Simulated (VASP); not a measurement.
# InSe (C2/m) in VASP: single point with r2SCAN

Aim: the single point of InSe with r2SCAN.

All numbers are computed with VASP 6.6.1; they aren't measurements. Logs are shortened: lines on timing, memory, paths and dates and some standing lists are left out, and cuts for length are marked.

### 1 The cell of the first run

Symmetry: C2/m, No. 12, monoclinic system. Conventional cell: a = 11.791 Å, b = 4.157 Å, c = 4.961 Å, α = 90.00°, β = 110.34°, γ = 90.00°. Within 3.5 Å of In (site symmetry m) lie 3 Se at 2.68 to 2.69 Å and 1 In at 2.84 Å. Within 4.2 Å of Se (site symmetry m) lie 7 In at 2.68 to 4.16 Å and 7 Se at 3.60 to 4.16 Å.

### 2 Single point, r2SCAN

POSCAR

```
InSe
1.0
    5.8950399154     -2.0786426041     -0.0747885438
    5.8950399154      2.0786426041     -0.0747885438
   -1.6648838872      0.0000000000      4.6733270265
In Se
2 2
Direct
    0.8881706587      0.8881706587      0.0478327468
    0.1118293413      0.1118293413      0.9521672532
    0.6618440279      0.6618440279      0.6685497164
    0.3381559721      0.3381559721      0.3314502836
```

INCAR.step1

```
ALGO     = Normal         # electronic algorithm
EDIFF    = 1E-4           # SCF threshold, eV
ENCUT    = 520            # plane-wave cutoff, eV
GGA      = PE             # functional
ISMEAR   = 0              # smearing method
LASPH    = True           # aspherical terms in the spheres
LCHARG   = False          # write CHGCAR
LREAL    = False          # projectors in reciprocal space
LWAVE    = True           # write WAVECAR
NBANDS   = 27             # bands
NELM     = 60             # most SCF steps
PREC     = Accurate       # precision mode
SIGMA    = 0.05           # smearing width, eV
```

INCAR.step2

```
ALGO     = Normal         # electronic algorithm
EDIFF    = 1E-6           # SCF threshold, eV
ENCUT    = 520            # plane-wave cutoff, eV
ISIF     = 2              # what is computed and relaxed
ISMEAR   = 0              # smearing method
ISTART   = 1            
LASPH    = True           # aspherical terms in the spheres
LCHARG   = False          # write CHGCAR
LMIXTAU  = True         
LREAL    = False          # projectors in reciprocal space
LWAVE    = False          # write WAVECAR
METAGGA  = R2SCAN         # meta-GGA
NBANDS   = 27             # bands
NELM     = 60             # most SCF steps
PREC     = Accurate       # precision mode
SIGMA    = 0.05           # smearing width, eV
```

KPOINTS

```
k-points
0
Gamma
  8 8 6
```

Potentials or basis: VASP PAW PBE potentials, release 64 (In_d, Se).

Run with:

```
> cat potpaw_PBE.64/In_d/POTCAR potpaw_PBE.64/Se/POTCAR > POTCAR
> cp INCAR.step1 INCAR
> mpirun -np 1 vasp_std > vasp.out
> cp INCAR.step2 INCAR
> mpirun -np 1 vasp_std > vasp.out
```

OUTCAR:

```text
EDIFF = 1E-6
   ENCUT = 520
   ISIF = 2
   ISMEAR = 0
   ISTART = 1
   LASPH = True
   LREAL = False
   METAGGA = R2SCAN
   NELM = 60
   PREC = Accurate

 ion  position               nearest neighbor table
   1  0.888  0.888  0.048-   3 2.68   4 2.69   4 2.69   2 2.84   2 3.75   2 3.75
   2  0.112  0.112  0.952-   4 2.68   3 2.69   3 2.69   1 2.84   1 3.75   1 3.75
   3  0.662  0.662  0.669-   1 2.68   2 2.69   2 2.69
   4  0.338  0.338  0.331-   2 2.68   1 2.69   1 2.69

  LATTYP: Found a base centered monoclinic cell.
 ALAT       =    11.7910286117
 B/A-ratio  =     0.3525803681
 C/A-ratio  =     0.4207462035
 COS(beta)  =    -0.3475153383

  Lattice vectors:

 A1 = (   5.8950399154,  -2.0786426041,  -0.0747885438)
 A2 = (   5.8950399154,   2.0786426041,  -0.0747885438)
 A3 = (  -1.6648838872,   0.0000000000,   4.6733270265)

Analysis of symmetry for initial positions (statically):
=====================================================================
 Subroutine PRICEL returns:
 Original cell was already a primitive cell.

 Routine SETGRP: Setting up the symmetry group for a
 base centered monoclinic supercell.

 Subroutine GETGRP returns: Found  4 space group operations
 (whereof  4 operations were pure point group operations)
 out of a pool of  4 trial point group operations.

The static configuration has the point symmetry C_2h.

Analysis of symmetry for dynamics (positions and initial velocities):
=====================================================================
 Subroutine PRICEL returns:
 Original cell was already a primitive cell.

 Routine SETGRP: Setting up the symmetry group for a
 base centered monoclinic supercell.

 Subroutine GETGRP returns: Found  4 space group operations
 (whereof  4 operations were pure point group operations)
 out of a pool of  4 trial point group operations.

The dynamic configuration has the point symmetry C_2h.

 Subroutine INISYM returns: Found  4 space group operations
 (whereof  4 operations are pure point group operations),
 and found     1 'primitive' translations

----------------------------------------------------------------------------------------

                                     Primitive cell

  volume of cell :     114.0133

[... 84 lines left out ...]
   ISTART =      1    job   : 0-new  1-cont  2-samecut
   ICHARG =      0    charge: 1-file 2-atom 10-const
   ISPIN  =      1    spin polarized calculation?
   LNONCOLLINEAR =      F non collinear calculations
   LSORBIT =      F    spin-orbit coupling
   LASPH  =      T    aspherical Exc in radial PAW
   ENCUT  =  520.0 eV  38.22 Ry    6.18 a.u.  11.62 11.62  9.22*2*pi/ulx,y,z
   NELM   =     60;   NELMIN=  2; NELMDL=  0     # of ELM steps
   EDIFF  = 0.1E-05   stopping-criterion for ELM
   LREAL  =      F    real-space projection
   EDIFFG = 0.1E-04   stopping-criterion for IOM
   NSW    =      0    number of steps for IOM
   IBRION =     -1    ionic relax: 0-MD 1-quasi-New 2-CG
   NFREE  =      0    steps in history (QN), initial steepest desc. (CG)
   ISIF   =      2    stress and relaxation
   ISYM   =      2    0-nonsym 1-usesym 2-fastsym
   POTIM  = 0.5000    time-step for ionic-motion
   TEBEG  =    0.0;   TEEND  =   0.0 temperature during run
   PSTRESS=    0.0 pullay stress
   NELECT =      38.0000    total number of electrons
   NUPDOWN=      -1.0000    fix difference up-down
   EMIN   =  10.00;   EMAX   =-10.00  energy-range for DOS
   EFERMI =   0.00;   METHOD = LEGACY
   ISMEAR =     0;   SIGMA  =   0.05  broadening in eV -4-tet -1-fermi 0-gaus
   EFERMI_NEDOS =   21; number of points for ismear=-14 and -15
   IALGO  =     38    algorithm
   IMIX   =      4    mixing-type and parameters
     AMIX     =   0.40;   BMIX     =  1.00
     AMIX_MAG =   1.60;   BMIX_MAG =  1.00
  volume/ion in A,a.u.               =      28.50       192.35
  Fermi-wavevector in a.u.,A,eV,Ry     =   1.135057  2.144946 17.529116  1.288354
  Thomas-Fermi vector in A             =   2.271761
   LORBIT       =      0    0 simple, 1 ext, 2 COOP (PROOUT), +10 PAW based schemes
   METAGGA = R2SCAN    functional components
   LHFCALC =     F    Hartree Fock is set to
   AEXX    =    0.0000 exact exchange contribution
   IVDW    =     0    specifies the selected vdW correction
   LEPSILON=     F    determine dielectric tensor
   LRPA    =     F    only Hartree local field effects (RPA)
 non-spin polarized calculation
 Gauss-broadening in eV      SIGMA  =   0.05
  energy-cutoff  :      520.00
  volume of cell :      114.01
 maximum number of plane-waves:      3088
 NGX is ok and might be reduce to    48

 number of electron      38.0000005 magnetization

 Free energy of the ion-electron system (eV)
  ---------------------------------------------------
  ext. energy  EPLUGINS =         0.00000000
  ---------------------------------------------------
  free energy    TOTEN  =       -76.34528947 eV

  energy without entropy =      -76.34528947  energy(sigma->0) =      -76.34528947

 E-fermi :   3.8853     XC(G=0):  -9.6121

 val. band max:        3.6824900988   @ k =  -0.3750  -0.3750   0.3333
 cond. band min:       5.1455124741   @ k =  -0.0000  -0.0000   0.5000
 fundamental gap:      1.4630223754
 Fermi energy:         3.8852758825

 k-point     1 :       0.0000    0.0000    0.0000
  band No.  band energies     occupation
      1     -11.2801      2.00000
      2     -11.1213      2.00000
      3     -10.9602      2.00000
      4     -10.9346      2.00000
      5     -10.8936      2.00000
      6     -10.8870      2.00000
[... 709 lines left out ...]
     26      11.1293      0.00000
     27      12.1357      0.00000

 [... further k-points ...]
[... 5 lines left out ...]
  --------------------------------------------------------------------------------------
  -------------------------------------------------------------------------------------
  Total       -0.7041549     -0.4211732      0.3825342      0.0000000      0.0000000      0.3777665
  in kB       -9.8951718     -5.9185578      5.3755816      0.0000000      0.0000000      5.3085827
  external PRESSURE =      -3.4793826 kB  Pullay stress =       0.0000000 kB

 VOLUME and BASIS-vectors are now :
 -----------------------------------------------------------------------------
  energy-cutoff  :      520.00
  volume of cell :      114.01
      direct lattice vectors                 reciprocal lattice vectors
     5.895039915 -2.078642604 -0.074788544     0.085202153 -0.240541591  0.030353470
     5.895039915  2.078642604 -0.074788544     0.085202153  0.240541591  0.030353470
    -1.664883887  0.000000000  4.673327026     0.002727027  0.000000000  0.214951827

 POSITION                                       TOTAL-FORCE (eV/Angst)
 -----------------------------------------------------------------------------------
     10.39197      0.00000      0.09069         0.126655      0.000000     -0.033060
     -0.26677      0.00000      4.43306        -0.126655      0.000000      0.033060
      6.69014      0.00000      3.02535        -0.087900      0.000000     -0.154248
      3.43506      0.00000      1.49840         0.087900      0.000000      0.154248
 -----------------------------------------------------------------------------------
    total drift:                               -0.000000      0.000000      0.000000

  FREE ENERGIE OF THE ION-ELECTRON SYSTEM (eV)
  ---------------------------------------------------
  free  energy   TOTEN  =       -76.3452894689 eV

  energy  without entropy=      -76.3452894689  energy(sigma->0) =      -76.34528947
```

Run time: 50 min. Hardware: 1 thread of Oxide Virtual Turin-like, shared host; peak memory 0.49 GiB.

Results:

```yaml
Free_energy: -76.3453 eV
Pressure: -0.3 GPa
Largest_force: 0.178 eV/Å
Band_gap_on_the_k_mesh: 1.46 eV (least direct gap 1.64 eV)
```

Forces on the atoms (eV/Å):
```
In   0.127  0.000 -0.033
In  -0.127  0.000  0.033
Se  -0.088  0.000 -0.154
Se   0.088  0.000  0.154
```

Stress tensor (GPa, compression positive):
```
-0.99  0.00  0.53
 0.00 -0.59  0.00
 0.53  0.00  0.54
```

Caveat: the PAW data sets were made with another functional, which shifts forces and pressure a little; spin-orbit coupling is left out, which moves the levels of the heavy elements. A k mesh can miss the band edges.
